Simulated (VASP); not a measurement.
# Cr (Im-3m) in VASP: notebook

The runs below take Cr through relaxation of cell and atoms, with PBE.

Everything below comes from runs of VASP 6.6.1. Logs are shortened: lines on timing, memory, paths and dates and some standing lists are left out, and cuts for length are marked.

### Step 1. The cell of the first run

It takes space group Im-3m (No. 229, cubic). The conventional cell has a = 2.846 Å, b = 2.846 Å, c = 2.846 Å, α = 90.00°, β = 90.00°, γ = 90.00°. Within 3.3 Å of Cr (site symmetry m-3m) lie 14 Cr at 2.46 to 2.85 Å.

### Step 2. Relaxation of cell and atoms, PBE, collinear spin, ferromagnetic start, target pressure 0.8 GPa, at which the enthalpy is minimised

The input, INCAR:

```
SYSTEM = Cr
PREC = Accurate
ENCUT = 600
EDIFF = 1E-6
ISMEAR = -1
SIGMA = 0.08
LREAL = .False.
LASPH = .True.
NELM = 150
ALGO = Normal
ISIF = 3
LWAVE = .False.
LCHARG = .False.
ISPIN = 2
MAGMOM = 2
LORBIT = 11
LMAXMIX = 4
GGA = PE
IBRION = 2
NSW = 60
EDIFFG = -0.005
PSTRESS = 8.0
```

The input, KPOINTS:

```
Automatic mesh
0
Gamma
  19 19 19
  0 0 0
```

The input, POSCAR:

```
Cr
1.0
   -1.4227854797      1.4227854797      1.4227854797
    1.4227854797     -1.4227854797      1.4227854797
    1.4227854797      1.4227854797     -1.4227854797
Cr
1
Direct
    0.0000000000      0.0000000000      0.0000000000
```

Potentials or basis: VASP PAW PBE potentials, release 64 (Cr_pv).

Started as:

```sh
> cat potpaw_PBE.64/Cr_pv/POTCAR > POTCAR
> mpirun -np 1 vasp_std > vasp.out
```

OUTCAR:

```text
SYSTEM = Cr
   PREC = Accurate
   ENCUT = 600
   EDIFF = 1E-6
   ISMEAR = -1
   LREAL = .False.
   LASPH = .True.
   NELM = 150
   ISIF = 3
   ISPIN = 2
   LORBIT = 11
   GGA = PE
   IBRION = 2
   NSW = 60
   EDIFFG = -0.005
   PSTRESS = 8.0

 ion  position               nearest neighbor table
   1  0.000  0.000  0.000-

  LATTYP: Found a body centered cubic cell.
 ALAT       =     2.8455709594

  Lattice vectors:

 A1 = (  -1.4227854797,   1.4227854797,   1.4227854797)
 A2 = (   1.4227854797,  -1.4227854797,   1.4227854797)
 A3 = (   1.4227854797,   1.4227854797,  -1.4227854797)

Analysis of symmetry for initial positions (statically):
=====================================================================
 Subroutine PRICEL returns:
 Original cell was already a primitive cell.

 Routine SETGRP: Setting up the symmetry group for a
 body centered cubic supercell.

 Subroutine GETGRP returns: Found 48 space group operations
 (whereof 48 operations were pure point group operations)
 out of a pool of 48 trial point group operations.

The static configuration has the point symmetry O_h .

Analysis of symmetry for dynamics (positions and initial velocities):
=====================================================================
 Subroutine PRICEL returns:
 Original cell was already a primitive cell.

 Routine SETGRP: Setting up the symmetry group for a
 body centered cubic supercell.

 Subroutine GETGRP returns: Found 48 space group operations
 (whereof 48 operations were pure point group operations)
 out of a pool of 48 trial point group operations.

The dynamic configuration has the point symmetry O_h .

Analysis of structural, dynamic, and magnetic symmetry:
=====================================================================
 Subroutine PRICEL returns:
 Original cell was already a primitive cell.

 Routine SETGRP: Setting up the symmetry group for a
 body centered cubic supercell.

 Subroutine GETGRP returns: Found 48 space group operations
 (whereof 48 operations were pure point group operations)
 out of a pool of 48 trial point group operations.

The overall configuration has the point symmetry O_h .

 Subroutine INISYM returns: Found 48 space group operations
 (whereof 48 operations are pure point group operations),
 and found     1 'primitive' translations

----------------------------------------------------------------------------------------

                                     Primitive cell

  volume of cell :      11.5207

  direct lattice vectors                    reciprocal lattice vectors
    -1.422785480  1.422785480  1.422785480     0.000000000  0.351423322  0.351423322
     1.422785480 -1.422785480  1.422785480     0.351423322  0.000000000  0.351423322
     1.422785480  1.422785480 -1.422785480     0.351423322  0.351423322  0.000000000

  length of vectors
     2.464336739  2.464336739  2.464336739     0.496987628  0.496987628  0.496987628

  position of ions in fractional coordinates (direct lattice)
     0.000000000  0.000000000  0.000000000

  ion indices of the primitive-cell ions
   primitive index   ion index
                 1           1

----------------------------------------------------------------------------------------

 KPOINTS: Automatic mesh

Automatic generation of k-mesh.
 Grid dimensions read from file:
 generate k-points for:   19   19   19

 Generating k-lattice:

  Cartesian coordinates                     Fractional coordinates (reciprocal lattice)
     0.000000000  0.018495964  0.018495964     0.052631579  0.000000000  0.000000000
     0.018495964  0.000000000  0.018495964     0.000000000  0.052631579  0.000000000
     0.018495964  0.018495964  0.000000000     0.000000000  0.000000000  0.052631579

  Length of vectors
     0.026157244  0.026157244  0.026157244

  Shift w.r.t. Gamma in fractional coordinates (k-lattice)
     0.000000000  0.000000000  0.000000000

 Subroutine IBZKPT returns following result:
 ===========================================

 Found    220 irreducible k-points:

 Following reciprocal coordinates:
            Coordinates               Weight
  0.000000  0.000000  0.000000      1.000000
  0.052632  0.000000  0.000000     12.000000
  0.105263  0.000000  0.000000     12.000000
  0.157895  0.000000  0.000000     12.000000
  0.210526  0.000000  0.000000     12.000000
  0.263158  0.000000  0.000000     12.000000
[... 16 lines left out ...]
  0.263158  0.105263  0.000000     48.000000
  0.315789  0.105263 -0.000000     48.000000
 [... further k-points ...]
   k-points           NKPTS =    220   k-points in BZ     NKDIM =    220   number of bands    NBANDS=     11
   number of dos      NEDOS =    301   number of ions     NIONS =      1
   total plane-waves  NPLWV =   8000
   dimension x,y,z NGX =    20 NGY =   20 NGZ =   20
   dimension x,y,z NGXF=    40 NGYF=   40 NGZF=   40
   ions per type =               1
   NGX,Y,Z   is equivalent  to a cutoff of  13.49, 13.49, 13.49 a.u.
   NGXF,Y,Z  is equivalent  to a cutoff of  26.98, 26.98, 26.98 a.u.
 SYSTEM =  Cr
   PREC   = accura    normal or accurate (medium, high low for compatibility)
   ISTART =      0    job   : 0-new  1-cont  2-samecut
   ICHARG =      2    charge: 1-file 2-atom 10-const
   ISPIN  =      2    spin polarized calculation?
   LNONCOLLINEAR =      F non collinear calculations
   LSORBIT =      F    spin-orbit coupling
   LASPH  =      T    aspherical Exc in radial PAW
   ENCUT  =  600.0 eV  44.10 Ry    6.64 a.u.   4.92  4.92  4.92*2*pi/ulx,y,z
   NELM   =    150;   NELMIN=  2; NELMDL= -5     # of ELM steps
   EDIFF  = 0.1E-05   stopping-criterion for ELM
   LREAL  =      F    real-space projection
   EDIFFG = -.5E-02   stopping-criterion for IOM
   NSW    =     60    number of steps for IOM
   IBRION =      2    ionic relax: 0-MD 1-quasi-New 2-CG
   NFREE  =      1    steps in history (QN), initial steepest desc. (CG)
   ISIF   =      3    stress and relaxation
   ISYM   =      2    0-nonsym 1-usesym 2-fastsym
   POTIM  = 0.5000    time-step for ionic-motion
   TEBEG  =    0.0;   TEEND  =   0.0 temperature during run
   PSTRESS=    8.0 pullay stress
   NELECT =      12.0000    total number of electrons
   NUPDOWN=      -1.0000    fix difference up-down
   EMIN   =  10.00;   EMAX   =-10.00  energy-range for DOS
   EFERMI =   0.00;   METHOD = LEGACY
   ISMEAR =    -1;   SIGMA  =   0.08  broadening in eV -4-tet -1-fermi 0-gaus
   EFERMI_NEDOS =   21; number of points for ismear=-14 and -15
   IALGO  =     38    algorithm
   IMIX   =      4    mixing-type and parameters
     AMIX     =   0.40;   BMIX     =  1.00
     AMIX_MAG =   1.60;   BMIX_MAG =  1.00
  volume/ion in A,a.u.               =      11.52        77.75
  Fermi-wavevector in a.u.,A,eV,Ry     =   1.659495  3.135990 37.469385  2.753922
  Thomas-Fermi vector in A             =   2.746893
   LORBIT       =     11    0 simple, 1 ext, 2 COOP (PROOUT), +10 PAW based schemes
   GGA     = PE    functional components
   LHFCALC =     F    Hartree Fock is set to
   AEXX    =    0.0000 exact exchange contribution
   IVDW    =     0    specifies the selected vdW correction
   LEPSILON=     F    determine dielectric tensor
   LRPA    =     F    only Hartree local field effects (RPA)
 conjugate gradient relaxation of ions
 spin polarized calculation
  energy-cutoff  :      600.00
  volume of cell :       11.52
 maximum number of plane-waves:       397
   NGX =  9   NGY =  9   NGZ =  9

--------------------------------------- Ionic step        1  -------------------------------------------

 number of electron      11.9999996 magnetization       0.0006581

 number of electron      11.9999996 magnetization      -0.0001423

 Free energy of the ion-electron system (eV)
  ---------------------------------------------------
  ext. energy  EPLUGINS =         0.00000000
  ---------------------------------------------------
  free energy    TOTEN  =        -9.52280621 eV

  energy without entropy =       -9.50777430  energy(sigma->0) =       -9.51529026

------------------------ aborting loop because EDIFF is reached ----------------------------------------

  FORCE on cell =-STRESS in cart. coord.  units (eV):
  Direction    XX          YY          ZZ          XY          YZ          ZX
  --------------------------------------------------------------------------------------
  -------------------------------------------------------------------------------------
  Total        0.0189086      0.0189086      0.0189086     -0.0000000      0.0000000     -0.0000000
  in kB        2.6296057      2.6296057      2.6296057     -0.0000000      0.0000000     -0.0000000
  external PRESSURE =      -5.3703943 kB  Pullay stress =       8.0000000 kB
[... 63 lines left out ...]
--------------------------------------- Ionic step        3  -------------------------------------------

 number of electron      11.9999997 magnetization       0.0000007

 number of electron      11.9999997 magnetization      -0.0000010

 Free energy of the ion-electron system (eV)
  ---------------------------------------------------
  ext. energy  EPLUGINS =         0.00000000
  ---------------------------------------------------
  free energy    TOTEN  =        -9.52272895 eV

  energy without entropy =       -9.50772126  energy(sigma->0) =       -9.51522511

 E-fermi :  11.0231     XC(G=0): -13.7011

 val. band max:       10.9862581227   @ k =  -0.2105   0.2632   0.1053
 cond. band min:      11.0270875452   @ k =  -0.2105   0.3158   0.1053
 fundamental gap:      0.0408294225
 Fermi energy:        11.0230824110

 spin component 1

 k-point     1 :       0.0000    0.0000    0.0000
  band No.  band energies     occupation
      1     -31.6840      1.00000
      2     -31.6840      1.00000
      3     -31.6840      1.00000
      4       3.1652      1.00000
      5      10.1198      0.99999
      6      10.1198      0.99999
      7      10.1198      0.99999
      8      12.1857      0.00000
      9      12.1857      0.00000
     10      18.1451      0.00000
     11      33.3777      0.00000
[... 309 lines left out ...]
 k-point    24 :       0.3158    0.1053   -0.0000
  band No.  band energies     occupation
      1     -32.4559      1.00000
      2     -31.9513      1.00000
      3     -31.7246      1.00000
      4       6.8216      1.00000
      5       8.8145      1.00000
      6      10.0468      0.99999
      7      11.9867      0.00001
      8      12.5965      0.00000
      9      13.7611      0.00000
     10      18.1428      0.00000
     11      23.7291      0.00000

 [... further k-points ...]

 spin component 2

 k-point     1 :       0.0000    0.0000    0.0000
  band No.  band energies     occupation
      1     -31.6840      1.00000
      2     -31.6840      1.00000
      3     -31.6840      1.00000
      4       3.1652      1.00000
      5      10.1198      0.99999
      6      10.1198      0.99999
      7      10.1198      0.99999
      8      12.1857      0.00000
      9      12.1857      0.00000
     10      18.1451      0.00000
     11      33.3777      0.00000
[... 350 lines left out ...]
  FREE ENERGIE OF THE ION-ELECTRON SYSTEM (eV)
  ---------------------------------------------------
  free  energy   TOTEN  =        -9.5227289534 eV

  energy  without entropy=       -9.5077212633  energy(sigma->0) =       -9.51522511

  enthalpy is  TOTEN    =        -9.4653207309 eV   P V=        0.0574082225

 reached required accuracy - stopping structural energy minimisation

 total charge

# of ion       s       p       d       tot
------------------------------------------
    1        0.443   6.409   4.216  11.068

 magnetization (x)

# of ion       s       p       d       tot
------------------------------------------
    1       -0.000  -0.000   0.000  -0.000
```

Run time: 49 s. Hardware: 1 thread of AMD EPYC 9R45 (Zen 5), shared host; peak memory 0.15 GiB.

What came out:

| Quantity | Value |
| --- | --- |
| Free energy | -9.5227 eV |
| Relaxed volume | 11.50 Å³/atom |
| Relaxed cell | a = 2.463 Å, b = 2.463 Å, c = 2.463 Å, α = 109.47°, β = 109.47°, γ = 109.47° |
| Space group after relaxing (to 0.1 Å) | Im-3m (No. 229) |
| Energy change on relaxing (the run minimises the enthalpy) | +0.1 meV/atom |
| Ionic steps | 3 |
| Pressure after relaxing | 0.8 GPa |
| Band gap on the k mesh | zero (filled and empty bands overlap) |
| Net moment | 0.00 μB per cell |
| Valence electrons inside the program's atomic spheres | Cr 11.07 |

Final structure:
```
Cr
1.0
    -1.42182    1.42182    1.42182
     1.42182   -1.42182    1.42182
     1.42182    1.42182   -1.42182
Cr
1
Direct
  0.00000 0.00000 0.00000
```

Caveat: the cell is relaxed towards a set pressure, so the run minimises the enthalpy, not the energy; an empty level that is flat over the whole mesh can mark a ghost state of the potentials, or a narrow d or f band; the moments typed at the start vanished in this run.

### Step 3. Relaxation of cell and atoms, PBE, collinear spin, ferromagnetic start

This run uses another cell than the first one, of 11.76 Å³/atom.

The input, INCAR:

```
SYSTEM = Cr
  PREC = Accurate
  ENCUT = 600
  EDIFF = 1E-7
  ISMEAR = -1
  SIGMA = 0.08
  LREAL = .False.
  LASPH = .True.
  NELM = 150
  ALGO = Normal
  ISIF = 3
  LWAVE = .False.
  LCHARG = .False.
  ISPIN = 2
  MAGMOM = 2
  LORBIT = 11
  LMAXMIX = 4
  GGA = PE
  IBRION = 2
  NSW = 60
  EDIFFG = -0.005
```

KPOINTS is that of step 2.

The input, POSCAR:

```
Cr
1.0
   -1.4326509582      1.4326509582      1.4326509582
    1.4326509582     -1.4326509582      1.4326509582
    1.4326509582      1.4326509582     -1.4326509582
Cr
1
Direct
    0.0000000000      0.0000000000      0.0000000000
```

Potentials or basis: VASP PAW PBE potentials, release 64 (Cr_pv).

Started as:

```sh
> cat potpaw_PBE.64/Cr_pv/POTCAR > POTCAR
> mpirun -np 1 vasp_std > vasp.out
```

It took 56 s on 1 thread of AMD EPYC 9R45 (Zen 5), shared host; peak memory 0.15 GiB.

The run converged. Its results:

| Item | Value |
| --- | --- |
| Free energy | -9.5230 eV |
| Relaxed volume | 11.53 Å³/atom |
| Relaxed cell | a = 2.465 Å, b = 2.465 Å, c = 2.465 Å, α = 109.47°, β = 109.47°, γ = 109.47° |
| Space group after relaxing (to 0.1 Å) | Im-3m (No. 229) |
| Energy gained by relaxing | 3.6 meV/atom |
| Ionic steps | 3 |
| Pressure after relaxing | -0.1 GPa |
| Band gap on the k mesh | zero (filled and empty bands overlap) |
| Net moment | 0.00 μB per cell |
| Valence electrons inside the program's atomic spheres | Cr 11.06 |

The path:
| step | energy change (eV) | largest force (eV/Å) | pressure (GPa) | volume (Å³) |
| --- | --- | --- | --- | --- |
| 1 | 0.0000 | 0.0000 | -4.89 | 11.76 |
| 2 | 0.0066 | 0.0000 | 9.06 | 11.16 |
| 3 | -0.0036 | 0.0000 | -0.06 | 11.53 |

Final structure:
```yaml
crystal:
  lattice:
    - [-1.42331, 1.42331, 1.42331]
    - [1.42331, -1.42331, 1.42331]
    - [1.42331, 1.42331, -1.42331]
  atoms:
    - { symbol: Cr, position: [0.00000, 0.00000, 0.00000] }
```

Levels at points of the mesh, in eV from the Fermi level:
Spin up:
```tsv
k point	band 2	band 3	band 4	band 5	band 6	band 7	band 8	band 9	band 10	band 11
(0.00, 0.00, 0.00)	-42.71	-42.71	-7.85	-0.90	-0.90	-0.90	1.16	1.16	7.12	22.33
```
Spin down:
```
           k point  band 4  band 5  band 6  band 7  band 8  band 9
(0.00, 0.00, 0.00)   -7.85   -0.90   -0.90   -0.90    1.16    1.16
```

Caveat: the moments typed at the start vanished in this run.

The gap in the log of VASP goes by the Fermi energy; the results here count the filled bands.